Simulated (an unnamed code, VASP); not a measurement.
**Ga2AsP in VASP and in the unnamed code**

```
CELL_PARAMETERS angstrom
3.93209 0.00000 0.00000
0.00000 3.93209 0.00000
0.00000 0.00000 11.10391
ATOMIC_POSITIONS crystal
P 0.50000 0.00000 0.12071
P 0.00000 0.50000 0.87929
Ga 0.50000 0.50000 0.00000
Ga 0.00000 0.00000 0.75873
Ga 0.50000 0.50000 0.50000
Ga 0.00000 0.00000 0.24127
As 0.50000 0.00000 0.62926
As 0.00000 0.50000 0.37074
```

Alike in both runs: task single point; functional r2SCAN; k mesh 6 × 6 × 2; no spin polarisation.

```csv
,VASP,unnamed code
version,VASP 6.6.1,unnamed code
potentials or method,"VASP PAW PBE potentials, release 64 (P, Ga_d, As)","plane waves, PAW"
plane-wave cutoff (eV),520,500
occupations,"gaussian, width 0.01 eV",fixed
valence electrons in the cell,72,92
```

|  | VASP | unnamed code | unnamed code less VASP |
| --- | --- | --- | --- |
| gap on the k mesh at the Fermi level (eV) | 1.57 | 1.59 | +0.020 |
| pressure (GPa) | 0.0 | 0.0 | -0.02 |

VASP's potentials were made for PBE, not for r2SCAN. VASP's potentials hold 72 valence electrons a cell and the unnamed code's 92, so a difference there can come from the potentials and not from the codes.

Time and hardware:

|  | VASP | unnamed code |
| --- | --- | --- |
| wall time | not given | 24 s |
| run on | 1 core | 2 threads |
| processor | Intel Xeon 6975P-C (Granite Rapids) | Arm Neoverse V1 |
| launch command | `mpirun -np 1 vasp_std > vasp.out` | `dft run input.yaml --threads 2 --pin off --max-ram 3686MiB --backend cpu --events-out ev --progress --plain --runs-dir out` |

Each run was timed once on a shared host, so it is rough. A time includes anything else that the run computed. The unnamed code was a development build. These times show the scale of the cost.
